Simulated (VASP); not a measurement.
# SrPrI (P4/mmm) in VASP: a series of runs, part 2 of 2

VASP 6.6.1. Earlier steps stand in the parts before.

### 4 Single point, PBE

Contents of INCAR:

```
SYSTEM = SrPrI
ALGO     = Normal         ! electronic algorithm
EDIFF    = 1E-6           ! SCF threshold, eV
ENCUT    = 500            ! plane-wave cutoff, eV
GGA      = PE             ! functional
GGA_COMPAT= .FALSE.      
ISIF     = 2              ! what is computed and relaxed
ISMEAR   = 0              ! smearing method
LASPH    = .TRUE.         ! aspherical terms in the spheres
LCHARG   = .FALSE.        ! write CHGCAR
LMAXMIX  = 6              ! l up to which the mixer works
LREAL    = .FALSE.        ! projectors in reciprocal space
LWAVE    = .FALSE.        ! write WAVECAR
NBANDS   = 21             ! bands
NELM     = 200            ! most SCF steps
PREC     = Accurate       ! precision mode
SIGMA    = 0.1            ! smearing width, eV
```

Contents of KPOINTS:

```
k-points
0
G
  4 4 4
  0 0 0
```

Contents of POSCAR:

```
SrPrI
1.0
    5.2442052380      0.0000000000      0.0000000000
    0.0000000000      5.2442052380      0.0000000000
    0.0000000000      0.0000000000      6.2246545121
Sr Pr I
1 1 1
Direct
    0.5000000000      0.5000000000      0.5000000000
    0.0000000000      0.0000000000      0.5000000000
    0.0000000000      0.0000000000      0.0000000000
```

Launch:

```bash
cat potpaw_PBE.64/Sr_sv/POTCAR potpaw_PBE.64/Pr_3/POTCAR potpaw_PBE.64/I/POTCAR > POTCAR
mpirun -np 1 vasp_std > vasp.out
```

Run time: 61 s. Hardware: 1 thread of Intel Xeon Platinum 8488C (Sapphire Rapids), shared host; peak memory 0.3 GiB.

The run converged. Its results:

```yaml
Free_energy: -8.2082 eV
Pressure: 0.0 GPa
Band_gap_on_the_k_mesh: zero (bands 14 and 15 overlap by 0.36 eV)
```

Levels at points of the mesh, in eV from the Fermi level:
| k point | band 11 | band 12 | band 13 | band 14 | band 15 | band 16 | band 17 | band 18 |
| --- | --- | --- | --- | --- | --- | --- | --- | --- |
| (0.00, 0.00, 0.00) | -3.47 | -3.47 | -2.39 | -0.84 | 0.01 | 0.50 | 0.50 | 1.18 |
| (0.50, 0.00, 0.00) | -3.90 | -3.43 | -0.77 | -0.04 | 0.01 | 0.77 | 0.83 | 1.60 |
| (0.50, 0.50, 0.00) | -3.87 | -3.83 | -0.84 | -0.23 | -0.23 | 0.09 | 1.55 | 1.73 |
| (0.00, 0.00, 0.50) | -3.68 | -3.68 | -2.09 | -0.76 | 0.03 | 0.81 | 1.58 | 1.58 |
| (0.50, 0.00, 0.50) | -4.15 | -3.62 | -0.59 | -0.53 | 0.84 | 1.25 | 1.44 | 1.73 |
| (0.50, 0.50, 0.50) | -4.09 | -4.09 | -0.66 | 0.12 | 1.06 | 1.06 | 1.07 | 1.07 |

Caveat: spin-orbit coupling is left out, which moves the levels of the heavy elements; the 4f electrons are frozen in the core, so they carry no moment and show no levels; the run has no spin polarisation.

### 5 Relaxation of cell and atoms, PBE

This run uses another cell than the first one, of 42.56 Å³/atom.

Contents of INCAR:

```
SYSTEM = SrPrI
  PREC = Accurate
  ENCUT = 500
  EDIFF = 1E-7
  ISMEAR = 0
  SIGMA = 0.1
  LREAL = .False.
  LASPH = .True.
  NELM = 200
  ALGO = Normal
  ISIF = 3
  LWAVE = .False.
  LCHARG = .False.
  GGA = PE
  IBRION = 2
  NSW = 90
  EDIFFG = -0.04
  GGA_COMPAT = .False.
  NELMIN = 4
  LMAXMIX = 6
```

Contents of KPOINTS:

```
Automatic mesh
0
Gamma
  4 4 4
  0 0 0
```

Contents of POSCAR:

```
SrPrI
1.0
    4.6926676000      0.0000000000      0.0000000000
    0.0000000000      4.6926676000      0.0000000000
    0.0000000000      0.0000000000      5.7984744900
Sr Pr I
1 1 1
Direct
    0.5000000000      0.5000000000      0.5000000000
    0.0000000000      0.0000000000      0.5000000000
    0.0000000000      0.0000000000      0.0000000000
```

Launch:

```bash
cat potpaw_PBE.64/Sr_sv/POTCAR potpaw_PBE.64/Pr_3/POTCAR potpaw_PBE.64/I/POTCAR > POTCAR
mpirun -np 1 vasp_std > vasp.out
```

Wall time 3.8 min (1 thread of Intel Xeon Platinum 8488C (Sapphire Rapids), shared host); peak memory 0.26 GiB.

It converged, with:

```
Free energy                           : -8.2051 eV
Relaxed volume                        : 56.85 Å³/atom
Relaxed cell                          : a = 5.235 Å, b = 5.235 Å, c = 6.223 Å, α = 90.00°, β = 90.00°, γ = 90.00°
Space group after relaxing (to 0.1 Å) : P4/mmm (No. 123)
Energy gained by relaxing             : 185.1 meV/atom
Ionic steps                           : 8
Pressure after relaxing               : 0.0 GPa
Band gap on the k mesh                : zero (bands 14 and 15 overlap by 0.37 eV)
```

The path:
| step | energy change (eV) | largest force (eV/Å) | pressure (GPa) | volume (Å³) |
| --- | --- | --- | --- | --- |
| 1 | 0.0000 | 0.0000 | 5.31 | 127.69 |
| 2 | -0.3750 | 0.0000 | 0.58 | 155.36 |
| 3 | -0.3782 | 0.0000 | 0.95 | 151.24 |
| 4 | -0.5224 | 0.0000 | 0.25 | 163.27 |
| 5 | -0.5522 | 0.0000 | -0.16 | 171.57 |
| 6 | -0.5527 | 0.0000 | -0.21 | 172.65 |
| 7 | -0.5550 | 0.0000 | 0.06 | 169.99 |
| 8 | -0.5552 | 0.0000 | 0.01 | 170.55 |

Final structure:
```cif
data_structure
_symmetry_space_group_name_H-M 'P 1'
_symmetry_Int_Tables_number 1
_cell_length_a 5.2352
_cell_length_b 5.2352
_cell_length_c 6.2229
_cell_angle_alpha 90.000
_cell_angle_beta 90.000
_cell_angle_gamma 90.000
_cell_volume 170.55
loop_
_atom_site_label
_atom_site_type_symbol
_atom_site_fract_x
_atom_site_fract_y
_atom_site_fract_z
_atom_site_occupancy
Sr1 Sr 0.50000 0.50000 0.50000 1
Pr1 Pr 0.00000 0.00000 0.50000 1
I1 I 0.00000 0.00000 0.00000 1
```

Levels at points of the mesh, in eV from the Fermi level:
```
           k point  band 12  band 13  band 14  band 15  band 16  band 17
(0.00, 0.00, 0.00)    -3.47    -2.40    -0.84     0.01     0.50     0.50
(0.50, 0.00, 0.00)    -3.42    -0.77    -0.04     0.01     0.78     0.84
(0.50, 0.50, 0.00)    -3.83    -0.84    -0.24    -0.24     0.10     1.56
(0.00, 0.00, 0.50)    -3.68    -2.10    -0.77     0.03     0.81     1.59
(0.50, 0.00, 0.50)    -3.61    -0.58    -0.52     0.85     1.25     1.45
(0.50, 0.50, 0.50)    -4.09    -0.66     0.13     1.06     1.06     1.08
```

Caveat: the volume moved by over 15 % at a fixed basis, so the end points are rough; spin-orbit coupling is left out, which moves the levels of the heavy elements; the 4f electrons are frozen in the core, so they carry no moment and show no levels; the run has no spin polarisation.

### 6 Single point, PBE

This run uses another cell than the first one, of 55.68 Å³/atom.

Contents of INCAR:

```
SYSTEM = SrPrI
ALGO = Normal ; EDIFF = 1E-6
ENCUT = 500 ; GGA = PE
GGA_COMPAT = .False. ; ISIF = 2
ISMEAR = 0 ; LASPH = .True.
LCHARG = .True. ; LELF = .True.
LMAXMIX = 6 ; LREAL = .False.
LVHAR = .True. ; LWAVE = .False.
NBANDS = 21 ; NELM = 200
PREC = Accurate ; SIGMA = 0.1
```

Contents of KPOINTS:

```
k-points
0
Gamma
  10 10 8
  0 0 0
```

Contents of POSCAR:

```
SrPrI
1.0
    5.1872669429      0.0000000000      0.0000000000
    0.0000000000      5.1872669429      0.0000000000
    0.0000000000      0.0000000000      6.2075548082
Sr Pr I
1 1 1
Direct
    0.5000000000      0.5000000000      0.5000000000
    0.0000000000      0.0000000000      0.5000000000
    0.0000000000      0.0000000000      0.0000000000
```

Potentials or basis: VASP PAW PBE potentials, release 64 (Sr_sv, Pr_3, I), 4f in core.

Launch:

```bash
cat potpaw_PBE.64/Sr_sv/POTCAR potpaw_PBE.64/Pr_3/POTCAR potpaw_PBE.64/I/POTCAR > POTCAR
mpirun -np 1 vasp_std > vasp.out
```

Wall time 5.3 min (1 thread of Intel Xeon Platinum 8488C (Sapphire Rapids), shared host); peak memory 0.56 GiB.

It converged, with:

```yaml
Free_energy: -8.1997 eV
Pressure: 0.0 GPa
Band_gap_on_the_k_mesh: zero (bands 14 and 15 overlap by 0.46 eV)
```

Levels at points of the mesh, in eV from the Fermi level:
```tsv
k point	band 10	band 11	band 12	band 13	band 14	band 15	band 16	band 17	band 18	band 19
(0.00, 0.00, 0.00)	-3.94	-3.47	-3.47	-2.45	-0.93	-0.04	0.48	0.48	1.17	1.86
(0.50, 0.00, 0.00)	-4.06	-3.89	-3.42	-0.79	-0.03	-0.03	0.79	0.85	1.64	1.92
(0.50, 0.50, 0.00)	-3.90	-3.90	-3.81	-0.87	-0.29	-0.29	0.08	1.54	1.78	1.78
(0.00, 0.00, 0.50)	-5.32	-3.68	-3.68	-2.15	-0.86	-0.03	0.81	1.58	1.58	2.67
(0.50, 0.00, 0.50)	-5.22	-4.19	-3.61	-0.61	-0.54	0.85	1.22	1.45	1.78	1.99
(0.50, 0.50, 0.50)	-5.17	-4.12	-4.12	-0.69	0.11	1.03	1.03	1.09	1.09	1.99
```

Caveat: spin-orbit coupling is left out, which moves the levels of the heavy elements; the 4f electrons are frozen in the core, so they carry no moment and show no levels; the run has no spin polarisation. Spin polarisation is off, so any magnetic state and its effect on volume and gap are missing.

### 7 Overview

```tsv
task	cell	k mesh	gap on the mesh (eV)	pressure (GPa)	relaxed volume (Å³/atom)
relaxation of cell and atoms	relaxed from a = 5.244, b = 5.244, c = 6.225 Å, 3 atoms	10 × 10 × 8	none	0.0	55.94
single point	a = 4.693, b = 4.693, c = 5.798 Å, 3 atoms	4 × 4 × 4	none	5.3	-
single point	a = 5.244, b = 5.244, c = 6.225 Å, 3 atoms	4 × 4 × 4	none	0.0	-
relaxation of cell and atoms	relaxed from a = 4.693, b = 4.693, c = 5.798 Å, 3 atoms	4 × 4 × 4	none	0.0	56.85
single point	a = 5.187, b = 5.187, c = 6.208 Å, 3 atoms	10 × 10 × 8	none	0.0	-
```

Alike in all rows: level PBE; potentials or basis VASP PAW PBE potentials, release 64 (Sr_sv, Pr_3, I), 4f in core; no spin polarisation; cutoff (eV) 500; smearing gaussian 0.1 eV.

Caveats: spin-orbit coupling is left out, which moves the levels of the heavy elements; the 4f electrons are frozen in the core, so they carry no moment and show no levels; the run has no spin polarisation; the cell stands under pressure (at least some runs); the volume moved by over 15 % at a fixed basis, so the end points are rough (at least some runs).

Total energies depend on the potentials used, so only differences within one code and one set of settings carry meaning.
